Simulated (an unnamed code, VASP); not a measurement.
**Be3OsC2 in VASP and in the unnamed code**

```xyz
6
Lattice="2.1678 -3.7854 0.0000 2.1678 3.7854 0.0000 0.0000 0.0000 2.9662" Properties=species:S:1:pos:R:3 pbc="T T T"
Be    2.1678    2.3010    0.0000
Be    2.1678   -2.3010    0.0000
Be    0.0000    0.0000    1.4831
Os    2.1678    0.0000    0.0000
C     1.0839    1.8927    1.4831
C     1.0839   -1.8927    1.4831
```

Change from the starting cell: species swapped into the CeAl2Cu3 type (Cmmm, No. 65).

Alike in both runs: task single point; functional PBE; k mesh 4 × 4 × 6; occupations gaussian, width 0.1 eV; collinear spin.

```csv
,VASP,unnamed code
version,VASP 6.6.1,unnamed code
potentials or method,"VASP PAW PBE potentials, release 64 (Be, Os_sv_GW, C)","scalar-relativistic, plane waves, PAW"
plane-wave cutoff (eV),700,420
valence electrons in the cell,30,30
```

```csv
,VASP,unnamed code,unnamed code less VASP
gap on the k mesh at the Fermi level (eV),none,none,-
pressure (GPa),-0.1,-0.2,-0.09
"traceless stress, the component that is largest in VASP (GPa)",-0.06,-0.04,+0.026
net moment per atom (μB),0.00,0.00,0.000
```

A gap of «none» marks a metal or a gap that the smearing closes. The unnamed code's warnings: seeded moment not kept.

The k mesh is coarse, so the values compare programs but aren't converged. Neither program's run includes spin-orbit coupling.

Run times:

- unnamed code: 15 s of wall time on 1 thread of an Arm Neoverse N1, started by `dft run input.yaml --threads 1 --pin off --max-ram 2560MiB --backend cpu --events-out ev --progress --plain --runs-dir out`.

Each time is that of a single run on a shared host, so it is rough. A run may also have computed things that aren't shown. The unnamed code was a development build.
